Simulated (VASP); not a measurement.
# Ni (Fd-3m) in VASP: notebook

The runs below take Ni through single point, with PBEsol.

Program: VASP 6.6.1. These are calculated values, not measurements. Logs are shortened: lines on timing, memory, paths and dates and some standing lists are left out, and cuts for length are marked.

## 1. The cell of the first run

Symmetry: Fd-3m, No. 227, cubic system. Conventional cell: a = 5.069 Å, b = 5.069 Å, c = 5.069 Å, α = 90.00°, β = 90.00°, γ = 90.00°. Within 2.9 Å of Ni (site symmetry -43m) lie 4 Ni at 2.19 Å.

## 2. Single point, PBEsol (volume scaled by 1.04)

File INCAR:

```
SYSTEM = Ni
ALGO = Normal
EDIFF = 1E-7
ENCUT = 520
GGA = PS
ISIF = 2
ISMEAR = -1
LASPH = .TRUE.
LCHARG = .FALSE.
LREAL = .FALSE.
LWAVE = .FALSE.
NBANDS = 17
NELM = 100
PREC = Accurate
SIGMA = 0.1
```

File KPOINTS:

```
k-points
0
G
  12 12 12
  0 0 0
```

File POSCAR:

```
Ni
1.0
    0.0000000000      2.5344335744      2.5344335744
    2.5344335744      0.0000000000      2.5344335744
    2.5344335744      2.5344335744      0.0000000000
Ni
2
Direct
    0.1250000000      0.1250000000      0.1250000000
    0.8750000000      0.8750000000      0.8750000000
```

Potentials or basis: VASP PAW PBE potentials, release 64 (Ni).

The run is started by

```bash
$ cat potpaw_PBE.64/Ni/POTCAR > POTCAR
$ mpirun -np 1 vasp_std > vasp.out
```

OUTCAR:

```text
SYSTEM = Ni
   EDIFF = 1E-7
   ENCUT = 520
   GGA = PS
   ISIF = 2
   ISMEAR = -1
   LASPH = .TRUE.
   LREAL = .FALSE.
   NELM = 100
   PREC = Accurate

 ion  position               nearest neighbor table
   1  0.125  0.125  0.125-   2 2.19   2 2.19   2 2.19   2 2.19
   2  0.875  0.875  0.875-   1 2.19   1 2.19   1 2.19   1 2.19

  LATTYP: Found a face centered cubic cell.
 ALAT       =     5.0688671488

  Lattice vectors:

 A1 = (   0.0000000000,   2.5344335744,   2.5344335744)
 A2 = (   2.5344335744,   0.0000000000,   2.5344335744)
 A3 = (   2.5344335744,   2.5344335744,   0.0000000000)

Analysis of symmetry for initial positions (statically):
=====================================================================
 Subroutine PRICEL returns:
 Original cell was already a primitive cell.

 Routine SETGRP: Setting up the symmetry group for a
 face centered cubic supercell.

 Subroutine GETGRP returns: Found 48 space group operations
 (whereof 12 operations were pure point group operations)
 out of a pool of 48 trial point group operations.

The static configuration has the point symmetry D_3d.
 The point group associated with its full space group is O_h .

Analysis of symmetry for dynamics (positions and initial velocities):
=====================================================================
 Subroutine PRICEL returns:
 Original cell was already a primitive cell.

 Routine SETGRP: Setting up the symmetry group for a
 face centered cubic supercell.

 Subroutine GETGRP returns: Found 48 space group operations
 (whereof 12 operations were pure point group operations)
 out of a pool of 48 trial point group operations.

The dynamic configuration has the point symmetry D_3d.
 The point group associated with its full space group is O_h .

 Subroutine INISYM returns: Found 48 space group operations
 (whereof 12 operations are pure point group operations),
 and found     1 'primitive' translations

----------------------------------------------------------------------------------------

                                     Primitive cell

  volume of cell :      32.5591

  direct lattice vectors                    reciprocal lattice vectors
     0.000000000  2.534433574  2.534433574    -0.197282740  0.197282740  0.197282740
     2.534433574  0.000000000  2.534433574     0.197282740 -0.197282740  0.197282740
     2.534433574  2.534433574  0.000000000     0.197282740  0.197282740 -0.197282740

  length of vectors
     3.584230334  3.584230334  3.584230334     0.341703729  0.341703729  0.341703729

  position of ions in fractional coordinates (direct lattice)
     0.125000000  0.125000000  0.125000000
     0.875000000  0.875000000  0.875000000

  ion indices of the primitive-cell ions
   primitive index   ion index
                 1           1
                 2           2

----------------------------------------------------------------------------------------

 KPOINTS: k-points

Automatic generation of k-mesh.
 Grid dimensions read from file:
 generate k-points for:   12   12   12

 Generating k-lattice:

  Cartesian coordinates                     Fractional coordinates (reciprocal lattice)
    -0.016440228  0.016440228  0.016440228     0.083333333  0.000000000  0.000000000
     0.016440228 -0.016440228  0.016440228     0.000000000  0.083333333  0.000000000
     0.016440228  0.016440228 -0.016440228     0.000000000  0.000000000  0.083333333

  Length of vectors
     0.028475311  0.028475311  0.028475311

  Shift w.r.t. Gamma in fractional coordinates (k-lattice)
     0.000000000  0.000000000  0.000000000

 Subroutine IBZKPT returns following result:
 ===========================================

 Found     72 irreducible k-points:

 Following reciprocal coordinates:
            Coordinates               Weight
  0.000000  0.000000  0.000000      1.000000
  0.083333  0.000000  0.000000      8.000000
  0.166667  0.000000  0.000000      8.000000
  0.250000  0.000000  0.000000      8.000000
  0.333333  0.000000  0.000000      8.000000
  0.416667  0.000000  0.000000      8.000000
[... 16 lines left out ...]
  0.500000  0.166667  0.000000     24.000000
 -0.416667  0.166667  0.000000     24.000000
 [... further k-points ...]
   k-points           NKPTS =     72   k-points in BZ     NKDIM =     72   number of bands    NBANDS=     17
   number of dos      NEDOS =    301   number of ions     NIONS =      2
   total plane-waves  NPLWV =  21952
   dimension x,y,z NGX =    28 NGY =   28 NGZ =   28
   dimension x,y,z NGXF=    56 NGYF=   56 NGZF=   56
   ions per type =               2
   NGX,Y,Z   is equivalent  to a cutoff of  12.99, 12.99, 12.99 a.u.
   NGXF,Y,Z  is equivalent  to a cutoff of  25.97, 25.97, 25.97 a.u.
 SYSTEM =  Ni
   PREC   = accura    normal or accurate (medium, high low for compatibility)
   ISTART =      0    job   : 0-new  1-cont  2-samecut
   ICHARG =      2    charge: 1-file 2-atom 10-const
   ISPIN  =      1    spin polarized calculation?
   LNONCOLLINEAR =      F non collinear calculations
   LSORBIT =      F    spin-orbit coupling
   LASPH  =      T    aspherical Exc in radial PAW
   ENCUT  =  520.0 eV  38.22 Ry    6.18 a.u.   6.66  6.66  6.66*2*pi/ulx,y,z
   NELM   =    100;   NELMIN=  2; NELMDL= -5     # of ELM steps
   EDIFF  = 0.1E-06   stopping-criterion for ELM
   LREAL  =      F    real-space projection
   EDIFFG = 0.1E-05   stopping-criterion for IOM
   NSW    =      0    number of steps for IOM
   IBRION =     -1    ionic relax: 0-MD 1-quasi-New 2-CG
   NFREE  =      0    steps in history (QN), initial steepest desc. (CG)
   ISIF   =      2    stress and relaxation
   ISYM   =      2    0-nonsym 1-usesym 2-fastsym
   POTIM  = 0.5000    time-step for ionic-motion
   TEBEG  =    0.0;   TEEND  =   0.0 temperature during run
   PSTRESS=    0.0 pullay stress
   NELECT =      20.0000    total number of electrons
   NUPDOWN=      -1.0000    fix difference up-down
   EMIN   =  10.00;   EMAX   =-10.00  energy-range for DOS
   EFERMI =   0.00;   METHOD = LEGACY
   ISMEAR =    -1;   SIGMA  =   0.10  broadening in eV -4-tet -1-fermi 0-gaus
   EFERMI_NEDOS =   21; number of points for ismear=-14 and -15
   IALGO  =     38    algorithm
   IMIX   =      4    mixing-type and parameters
     AMIX     =   0.40;   BMIX     =  1.00
     AMIX_MAG =   1.60;   BMIX_MAG =  1.00
  volume/ion in A,a.u.               =      16.28       109.86
  Fermi-wavevector in a.u.,A,eV,Ry     =   1.391641  2.629820 26.349927  1.936665
  Thomas-Fermi vector in A             =   2.515461
   LORBIT       =      0    0 simple, 1 ext, 2 COOP (PROOUT), +10 PAW based schemes
   GGA     = PS    functional components
   LHFCALC =     F    Hartree Fock is set to
   AEXX    =    0.0000 exact exchange contribution
   IVDW    =     0    specifies the selected vdW correction
   LEPSILON=     F    determine dielectric tensor
   LRPA    =     F    only Hartree local field effects (RPA)
 non-spin polarized calculation
  energy-cutoff  :      520.00
  volume of cell :       32.56
 maximum number of plane-waves:       899
   NGX = 13   NGY = 13   NGZ = 13

 number of electron      19.9999978 magnetization

 Free energy of the ion-electron system (eV)
  ---------------------------------------------------
  ext. energy  EPLUGINS =         0.00000000
  ---------------------------------------------------
  free energy    TOTEN  =        -9.51205446 eV

  energy without entropy =       -9.30079948  energy(sigma->0) =       -9.40642697

 E-fermi :   4.4992     XC(G=0): -10.9332

 val. band max:        4.4951120709   @ k =  -0.3333   0.3333   0.0000
 cond. band min:       4.5020628362   @ k =  -0.3333   0.3333   0.1667
 fundamental gap:      0.0069507653
 Fermi energy:         4.4991882298

 k-point     1 :       0.0000    0.0000    0.0000
  band No.  band energies     occupation
      1      -1.9879      2.00000
      2       1.8725      2.00000
      3       1.8725      2.00000
      4       1.9153      2.00000
      5       1.9153      2.00000
      6       1.9153      2.00000
[... 9 lines left out ...]
     16      17.0654      0.00000
     17      17.0654      0.00000

 k-point     2 :       0.0833    0.0000    0.0000
  band No.  band energies     occupation
      1      -1.8621      2.00000
      2       1.7812      2.00000
      3       1.7812      2.00000
      4       1.9202      2.00000
      5       2.0322      2.00000
      6       2.0322      2.00000
[... 9 lines left out ...]
     16      17.9060      0.00000
     17      17.9060      0.00000

 k-point     3 :       0.1667    0.0000    0.0000
  band No.  band energies     occupation
      1      -1.4916      2.00000
      2       1.7167      2.00000
      3       1.7167      2.00000
      4       1.9394      2.00000
      5       2.1563      2.00000
      6       2.1563      2.00000
[... 9 lines left out ...]
     16      18.7363      0.00000
     17      18.7363      0.00000

 k-point     4 :       0.2500    0.0000    0.0000
  band No.  band energies     occupation
      1      -0.9014      2.00000
      2       1.7054      2.00000
      3       1.7054      2.00000
      4       1.9807      2.00000
      5       2.2185      2.00000
      6       2.2185      2.00000
[... 9 lines left out ...]
     16      18.4860      0.00000
     17      18.4860      0.00000
[... 343 lines left out ...]
      1       0.4820      2.00000
      2       1.4666      2.00000
      3       1.9528      2.00000
      4       1.9531      2.00000
      5       2.2142      2.00000
      6       2.3890      2.00000
[... 9 lines left out ...]
     16      19.0844      0.00000
     17      20.1697      0.00000

 k-point    23 :       0.5000    0.1667    0.0000
  band No.  band energies     occupation
      1       1.0938      2.00000
      2       1.4897      2.00000
      3       1.8888      2.00000
      4       1.9064      2.00000
      5       2.2658      2.00000
      6       2.3121      2.00000
[... 9 lines left out ...]
     16      19.5306      0.00000
     17      20.0117      0.00000

 k-point    24 :      -0.4167    0.1667    0.0000
  band No.  band energies     occupation
      1       1.1689      2.00000
      2       1.5955      2.00000
      3       1.7778      2.00000
      4       1.9103      2.00000
      5       2.2074      2.00000
      6       2.3640      2.00000
[... 9 lines left out ...]
     16      19.0789      0.00000
     17      19.9294      0.00000

 [... further k-points ...]
[... 5 lines left out ...]
  --------------------------------------------------------------------------------------
  -------------------------------------------------------------------------------------
  Total       -0.7777348     -0.7777348     -0.7777348     -0.0000000      0.0000000     -0.0000000
  in kB      -38.2709601    -38.2709601    -38.2709601     -0.0000000      0.0000000     -0.0000000
  external PRESSURE =     -38.2709601 kB  Pullay stress =       0.0000000 kB

 VOLUME and BASIS-vectors are now :
 -----------------------------------------------------------------------------
  energy-cutoff  :      520.00
  volume of cell :       32.56
      direct lattice vectors                 reciprocal lattice vectors
     0.000000000  2.534433574  2.534433574    -0.197282740  0.197282740  0.197282740
     2.534433574  0.000000000  2.534433574     0.197282740 -0.197282740  0.197282740
     2.534433574  2.534433574  0.000000000     0.197282740  0.197282740 -0.197282740

 POSITION                                       TOTAL-FORCE (eV/Angst)
 -----------------------------------------------------------------------------------
      0.63361      0.63361      0.63361         0.000000      0.000000      0.000000
      4.43526      4.43526      4.43526        -0.000000     -0.000000     -0.000000
 -----------------------------------------------------------------------------------
    total drift:                                0.000000      0.000000     -0.000000

  FREE ENERGIE OF THE ION-ELECTRON SYSTEM (eV)
  ---------------------------------------------------
  free  energy   TOTEN  =        -9.5120544618 eV

  energy  without entropy=       -9.3007994797  energy(sigma->0) =       -9.40642697
```

Wall time 64 s (1 thread of Intel Xeon 8259CL, shared host); peak memory 0.17 GiB.

Results:

- Free energy: -9.5121 eV
- Pressure: -3.8 GPa
- Band gap on the k mesh: zero (band 10 reaches 4.57 eV, above the bottom of band 11 at 4.27 eV)

Caveat: the PAW data sets were made with another functional, which shifts forces and pressure a little; the run has no spin polarisation. Spin polarisation is off, so any magnetic state and its effect on volume and gap are missing.

## 3. Single point, PBEsol (volume scaled by 1.08)

File INCAR:

```
SYSTEM = Ni
PREC = Accurate ; ENCUT = 520
EDIFF = 1E-6 ; ISMEAR = -1
SIGMA = 0.1 ; LREAL = .FALSE.
LASPH = .TRUE. ; NELM = 100
ALGO = Normal ; ISIF = 2
LWAVE = .FALSE. ; LCHARG = .FALSE.
GGA = PS ; NBANDS = 17
```

File KPOINTS:

```
Automatic mesh
0
G
  12 12 12
  0 0 0
```

File POSCAR:

```
Ni
1.0
    0.0000000000      2.5665184181      2.5665184181
    2.5665184181      0.0000000000      2.5665184181
    2.5665184181      2.5665184181      0.0000000000
Ni
2
Direct
    0.1250000000      0.1250000000      0.1250000000
    0.8750000000      0.8750000000      0.8750000000
```

Potentials or basis: VASP PAW PBE potentials, release 64 (Ni).

The run is started by

```bash
$ cat potpaw_PBE.64/Ni/POTCAR > POTCAR
$ mpirun -np 1 vasp_std > vasp.out
```

Run time: 57 s. Hardware: 1 thread of Intel Xeon 8259CL, shared host; peak memory 0.18 GiB.

It converged, with:

```yaml
Free_energy: -9.4701 eV
Pressure: -6.8 GPa
Band_gap_on_the_k_mesh: zero (band 10 reaches 4.20 eV, above the bottom of band 11 at 3.91 eV)
```

Levels at points of the mesh, in eV from the Fermi level:
| k point | band 7 | band 8 | band 9 | band 10 | band 11 | band 12 | band 13 | band 14 |
| --- | --- | --- | --- | --- | --- | --- | --- | --- |
| (0.00, 0.00, 0.00) | -1.04 | -1.04 | -1.04 | -0.08 | -0.08 | 11.68 | 11.68 | 11.68 |
| (0.50, 0.00, 0.00) | -1.25 | -0.71 | -0.71 | -0.22 | -0.22 | 0.86 | 8.54 | 8.54 |
| (0.50, 0.50, 0.00) | -1.24 | -1.24 | -0.10 | -0.10 | 1.33 | 1.33 | 4.54 | 4.54 |

Caveat: the PAW data sets were made with another functional, which shifts forces and pressure a little; the run has no spin polarisation. Spin polarisation is off, so any magnetic state and its effect on volume and gap are missing.
